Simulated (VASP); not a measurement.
# Ni (Fd-3m) in VASP: further runs

Runs on Ni. Level: PBE. Tasks: single point.

Everything below comes from runs of VASP 6.6.1. Logs are shortened: lines on timing, memory, paths and dates and some standing lists are left out, and cuts for length are marked.

**1. The cell of the first run**

Symmetry: Fd-3m, No. 227, cubic system. Conventional cell: a = 5.028 Å, b = 5.028 Å, c = 5.028 Å, α = 90.00°, β = 90.00°, γ = 90.00°. Within 2.9 Å of Ni (site symmetry -43m) lie 4 Ni at 2.18 Å.

**2. Single point, PBE (volume scaled by 0.96)**

The input, INCAR:

```
SYSTEM = Ni
ALGO = Normal
EDIFF = 1E-6
ENCUT = 520
GGA = PE
ISIF = 2
ISMEAR = -1
LASPH = .True.
LCHARG = .False.
LREAL = .False.
LWAVE = .False.
NBANDS = 17
NELM = 80
PREC = Accurate
SIGMA = 0.1
```

The input, KPOINTS:

```
k-points
0
Gamma
  12 12 12
  0 0 0
```

The input, POSCAR:

```
Ni
1.0
    0.0000000000      2.5140443697      2.5140443697
    2.5140443697      0.0000000000      2.5140443697
    2.5140443697      2.5140443697      0.0000000000
Ni
2
Direct
    0.1250000000      0.1250000000      0.1250000000
    0.8750000000      0.8750000000      0.8750000000
```

Potentials or basis: VASP PAW PBE potentials, release 64 (Ni).

The run is started by

```console
cat potpaw_PBE.64/Ni/POTCAR > POTCAR
mpirun -np 1 vasp_std > vasp.out
```

OUTCAR:

```text
SYSTEM = Ni
   EDIFF = 1E-6
   ENCUT = 520
   GGA = PE
   ISIF = 2
   ISMEAR = -1
   LASPH = .True.
   LREAL = .False.
   NELM = 80
   PREC = Accurate

 ion  position               nearest neighbor table
   1  0.125  0.125  0.125-   2 2.18   2 2.18   2 2.18   2 2.18
   2  0.875  0.875  0.875-   1 2.18   1 2.18   1 2.18   1 2.18

  LATTYP: Found a face centered cubic cell.
 ALAT       =     5.0280887394

  Lattice vectors:

 A1 = (   0.0000000000,   2.5140443697,   2.5140443697)
 A2 = (   2.5140443697,   0.0000000000,   2.5140443697)
 A3 = (   2.5140443697,   2.5140443697,   0.0000000000)

Analysis of symmetry for initial positions (statically):
=====================================================================
 Subroutine PRICEL returns:
 Original cell was already a primitive cell.

 Routine SETGRP: Setting up the symmetry group for a
 face centered cubic supercell.

 Subroutine GETGRP returns: Found 48 space group operations
 (whereof 12 operations were pure point group operations)
 out of a pool of 48 trial point group operations.

The static configuration has the point symmetry D_3d.
 The point group associated with its full space group is O_h .

Analysis of symmetry for dynamics (positions and initial velocities):
=====================================================================
 Subroutine PRICEL returns:
 Original cell was already a primitive cell.

 Routine SETGRP: Setting up the symmetry group for a
 face centered cubic supercell.

 Subroutine GETGRP returns: Found 48 space group operations
 (whereof 12 operations were pure point group operations)
 out of a pool of 48 trial point group operations.

The dynamic configuration has the point symmetry D_3d.
 The point group associated with its full space group is O_h .

 Subroutine INISYM returns: Found 48 space group operations
 (whereof 12 operations are pure point group operations),
 and found     1 'primitive' translations

----------------------------------------------------------------------------------------

                                     Primitive cell

  volume of cell :      31.7796

  direct lattice vectors                    reciprocal lattice vectors
     0.000000000  2.514044370  2.514044370    -0.198882727  0.198882727  0.198882727
     2.514044370  0.000000000  2.514044370     0.198882727 -0.198882727  0.198882727
     2.514044370  2.514044370  0.000000000     0.198882727  0.198882727 -0.198882727

  length of vectors
     3.555395644  3.555395644  3.555395644     0.344474988  0.344474988  0.344474988

  position of ions in fractional coordinates (direct lattice)
     0.125000000  0.125000000  0.125000000
     0.875000000  0.875000000  0.875000000

  ion indices of the primitive-cell ions
   primitive index   ion index
                 1           1
                 2           2

----------------------------------------------------------------------------------------

 KPOINTS: k-points

Automatic generation of k-mesh.
 Grid dimensions read from file:
 generate k-points for:   12   12   12

 Generating k-lattice:

  Cartesian coordinates                     Fractional coordinates (reciprocal lattice)
    -0.016573561  0.016573561  0.016573561     0.083333333  0.000000000  0.000000000
     0.016573561 -0.016573561  0.016573561     0.000000000  0.083333333  0.000000000
     0.016573561  0.016573561 -0.016573561     0.000000000  0.000000000  0.083333333

  Length of vectors
     0.028706249  0.028706249  0.028706249

  Shift w.r.t. Gamma in fractional coordinates (k-lattice)
     0.000000000  0.000000000  0.000000000

 Subroutine IBZKPT returns following result:
 ===========================================

 Found     72 irreducible k-points:

 Following reciprocal coordinates:
            Coordinates               Weight
  0.000000  0.000000  0.000000      1.000000
  0.083333  0.000000  0.000000      8.000000
  0.166667  0.000000  0.000000      8.000000
  0.250000  0.000000  0.000000      8.000000
  0.333333  0.000000  0.000000      8.000000
  0.416667  0.000000  0.000000      8.000000
[... 16 lines left out ...]
  0.500000  0.166667  0.000000     24.000000
 -0.416667  0.166667  0.000000     24.000000
 [... further k-points ...]
   k-points           NKPTS =     72   k-points in BZ     NKDIM =     72   number of bands    NBANDS=     17
   number of dos      NEDOS =    301   number of ions     NIONS =      2
   total plane-waves  NPLWV =  21952
   dimension x,y,z NGX =    28 NGY =   28 NGZ =   28
   dimension x,y,z NGXF=    56 NGYF=   56 NGZF=   56
   ions per type =               2
   NGX,Y,Z   is equivalent  to a cutoff of  13.09, 13.09, 13.09 a.u.
   NGXF,Y,Z  is equivalent  to a cutoff of  26.18, 26.18, 26.18 a.u.
 SYSTEM =  Ni
   PREC   = accura    normal or accurate (medium, high low for compatibility)
   ISTART =      0    job   : 0-new  1-cont  2-samecut
   ICHARG =      2    charge: 1-file 2-atom 10-const
   ISPIN  =      1    spin polarized calculation?
   LNONCOLLINEAR =      F non collinear calculations
   LSORBIT =      F    spin-orbit coupling
   LASPH  =      T    aspherical Exc in radial PAW
   ENCUT  =  520.0 eV  38.22 Ry    6.18 a.u.   6.61  6.61  6.61*2*pi/ulx,y,z
   NELM   =     80;   NELMIN=  2; NELMDL= -5     # of ELM steps
   EDIFF  = 0.1E-05   stopping-criterion for ELM
   LREAL  =      F    real-space projection
   EDIFFG = 0.1E-04   stopping-criterion for IOM
   NSW    =      0    number of steps for IOM
   IBRION =     -1    ionic relax: 0-MD 1-quasi-New 2-CG
   NFREE  =      0    steps in history (QN), initial steepest desc. (CG)
   ISIF   =      2    stress and relaxation
   ISYM   =      2    0-nonsym 1-usesym 2-fastsym
   POTIM  = 0.5000    time-step for ionic-motion
   TEBEG  =    0.0;   TEEND  =   0.0 temperature during run
   PSTRESS=    0.0 pullay stress
   NELECT =      20.0000    total number of electrons
   NUPDOWN=      -1.0000    fix difference up-down
   EMIN   =  10.00;   EMAX   =-10.00  energy-range for DOS
   EFERMI =   0.00;   METHOD = LEGACY
   ISMEAR =    -1;   SIGMA  =   0.10  broadening in eV -4-tet -1-fermi 0-gaus
   EFERMI_NEDOS =   21; number of points for ismear=-14 and -15
   IALGO  =     38    algorithm
   IMIX   =      4    mixing-type and parameters
     AMIX     =   0.40;   BMIX     =  1.00
     AMIX_MAG =   1.60;   BMIX_MAG =  1.00
  volume/ion in A,a.u.               =      15.89       107.23
  Fermi-wavevector in a.u.,A,eV,Ry     =   1.402927  2.651149 26.779062  1.968206
  Thomas-Fermi vector in A             =   2.525640
   LORBIT       =      0    0 simple, 1 ext, 2 COOP (PROOUT), +10 PAW based schemes
   GGA     = PE    functional components
   LHFCALC =     F    Hartree Fock is set to
   AEXX    =    0.0000 exact exchange contribution
   IVDW    =     0    specifies the selected vdW correction
   LEPSILON=     F    determine dielectric tensor
   LRPA    =     F    only Hartree local field effects (RPA)
 non-spin polarized calculation
  energy-cutoff  :      520.00
  volume of cell :       31.78
 maximum number of plane-waves:       881
   NGX = 13   NGY = 13   NGZ = 13

 number of electron      19.9999983 magnetization

 Free energy of the ion-electron system (eV)
  ---------------------------------------------------
  ext. energy  EPLUGINS =         0.00000000
  ---------------------------------------------------
  free energy    TOTEN  =        -8.46935105 eV

  energy without entropy =       -8.26092908  energy(sigma->0) =       -8.36514007

 E-fermi :   4.9321     XC(G=0): -10.8645

 val. band max:        4.9307822595   @ k =  -0.3333   0.3333   0.0000
 cond. band min:       4.9363142685   @ k =   0.2500   0.1667   0.0833
 fundamental gap:      0.0055320090
 Fermi energy:         4.9320549764

 k-point     1 :       0.0000    0.0000    0.0000
  band No.  band energies     occupation
      1      -1.6524      2.00000
      2       2.2159      2.00000
      3       2.2159      2.00000
      4       2.2790      2.00000
      5       2.2790      2.00000
      6       2.2790      2.00000
[... 9 lines left out ...]
     16      17.7160      0.00000
     17      17.7160      0.00000

 k-point     2 :       0.0833    0.0000    0.0000
  band No.  band energies     occupation
      1      -1.5242      2.00000
      2       2.1289      2.00000
      3       2.1289      2.00000
      4       2.2842      2.00000
      5       2.3923      2.00000
      6       2.3923      2.00000
[... 9 lines left out ...]
     16      18.5908      0.00000
     17      18.5908      0.00000

 k-point     3 :       0.1667    0.0000    0.0000
  band No.  band energies     occupation
      1      -1.1467      2.00000
      2       2.0630      2.00000
      3       2.0630      2.00000
      4       2.3045      2.00000
      5       2.5195      2.00000
      6       2.5195      2.00000
[... 9 lines left out ...]
     16      19.4419      0.00000
     17      19.4419      0.00000

 k-point     4 :       0.2500    0.0000    0.0000
  band No.  band energies     occupation
      1      -0.5457      2.00000
      2       2.0515      2.00000
      3       2.0515      2.00000
      4       2.3481      2.00000
      5       2.5831      2.00000
      6       2.5831      2.00000
[... 9 lines left out ...]
     16      19.1533      0.00000
     17      19.1533      0.00000

 k-point     5 :       0.3333    0.0000    0.0000
  band No.  band energies     occupation
      1       0.2136      2.00000
      2       2.0952      2.00000
      3       2.0952      2.00000
      4       2.3990      2.00000
      5       2.5519      2.00000
      6       2.5519      2.00000
[... 9 lines left out ...]
     16      18.5542      0.00000
     17      18.5542      0.00000

 k-point     6 :       0.4167    0.0000    0.0000
  band No.  band energies     occupation
      1       0.9678      2.00000
      2       2.1862      2.00000
      3       2.1862      2.00000
      4       2.3645      2.00000
      5       2.4486      2.00000
      6       2.4486      2.00000
[... 9 lines left out ...]
     16      18.1484      0.00000
     17      18.1484      0.00000

 k-point     7 :       0.5000    0.0000    0.0000
  band No.  band energies     occupation
      1       1.3419      2.00000
      2       2.2737      2.00000
      3       2.2886      2.00000
      4       2.2886      2.00000
      5       2.3381      2.00000
      6       2.3381      2.00000
[... 9 lines left out ...]
     16      18.0090      0.00000
     17      18.0090      0.00000

 k-point     8 :       0.0833    0.0833    0.0000
  band No.  band energies     occupation
      1      -1.4813      2.00000
      2       2.0327      2.00000
      3       2.2636      2.00000
      4       2.2900      2.00000
      5       2.2900      2.00000
      6       2.4715      2.00000
[... 9 lines left out ...]
     16      19.5146      0.00000
     17      19.6709      0.00000
[... 203 lines left out ...]
      1      -0.9751      2.00000
      2       1.8432      2.00000
      3       2.3150      2.00000
      4       2.3150      2.00000
      5       2.4033      2.00000
      6       2.6913      2.00000
[... 9 lines left out ...]
     16      17.2503      0.00000
     17      21.9788      0.00000

 k-point    20 :       0.2500    0.1667    0.0000
  band No.  band energies     occupation
      1      -0.5269      2.00000
      2       1.7819      2.00000
      3       2.3071      2.00000
      4       2.3277      2.00000
      5       2.5090      2.00000
      6       2.7949      2.00000
[... 9 lines left out ...]
     16      16.9523      0.00000
     17      22.3245      0.00000

 k-point    21 :       0.3333    0.1667    0.0000
  band No.  band energies     occupation
      1       0.1179      2.00000
      2       1.7733      2.00000
      3       2.3153      2.00000
      4       2.3354      2.00000
      5       2.5586      2.00000
      6       2.8263      2.00000
[... 9 lines left out ...]
     16      18.2029      0.00000
     17      21.6701      0.00000

 k-point    22 :       0.4167    0.1667    0.0000
  band No.  band energies     occupation
      1       0.8583      2.00000
      2       1.8041      2.00000
      3       2.3154      2.00000
      4       2.3175      2.00000
      5       2.5687      2.00000
      6       2.7649      2.00000
[... 9 lines left out ...]
     16      19.7674      0.00000
     17      20.8584      0.00000

 k-point    23 :       0.5000    0.1667    0.0000
  band No.  band energies     occupation
      1       1.4771      2.00000
      2       1.8286      2.00000
      3       2.2459      2.00000
      4       2.2644      2.00000
      5       2.6250      2.00000
      6       2.6890      2.00000
[... 9 lines left out ...]
     16      20.2054      0.00000
     17      20.7208      0.00000

 k-point    24 :      -0.4167    0.1667    0.0000
  band No.  band energies     occupation
      1       1.5471      2.00000
      2       1.9478      2.00000
      3       2.1284      2.00000
      4       2.2602      2.00000
      5       2.5838      2.00000
      6       2.7293      2.00000
[... 9 lines left out ...]
     16      19.7435      0.00000
     17      20.6469      0.00000

 [... further k-points ...]
[... 5 lines left out ...]
  --------------------------------------------------------------------------------------
  -------------------------------------------------------------------------------------
  Total        0.7894359      0.7894359      0.7894359      0.0000000      0.0000000      0.0000000
  in kB       39.7995937     39.7995937     39.7995937      0.0000000      0.0000000      0.0000000
  external PRESSURE =      39.7995937 kB  Pullay stress =       0.0000000 kB

 VOLUME and BASIS-vectors are now :
 -----------------------------------------------------------------------------
  energy-cutoff  :      520.00
  volume of cell :       31.78
      direct lattice vectors                 reciprocal lattice vectors
     0.000000000  2.514044370  2.514044370    -0.198882727  0.198882727  0.198882727
     2.514044370  0.000000000  2.514044370     0.198882727 -0.198882727  0.198882727
     2.514044370  2.514044370  0.000000000     0.198882727  0.198882727 -0.198882727

 POSITION                                       TOTAL-FORCE (eV/Angst)
 -----------------------------------------------------------------------------------
      0.62851      0.62851      0.62851         0.000000      0.000000      0.000000
      4.39958      4.39958      4.39958        -0.000000     -0.000000     -0.000000
 -----------------------------------------------------------------------------------
    total drift:                                0.000000      0.000000     -0.000000

  FREE ENERGIE OF THE ION-ELECTRON SYSTEM (eV)
  ---------------------------------------------------
  free  energy   TOTEN  =        -8.4693510495 eV

  energy  without entropy=       -8.2609290840  energy(sigma->0) =       -8.36514007
```

It took 30 s on 1 thread of Intel Xeon Platinum 8259CL at 2.50GHz (Skylake/Cascade Lake), shared host; peak memory 0.17 GiB.

Results:

```yaml
Free_energy: -8.4694 eV
Pressure: 4.0 GPa
Band_gap_on_the_k_mesh: zero (band 10 reaches 5.01 eV, above the bottom of band 11 at 4.70 eV)
```

Caveat: the run has no spin polarisation.

(Continued in part 2 of 2.)
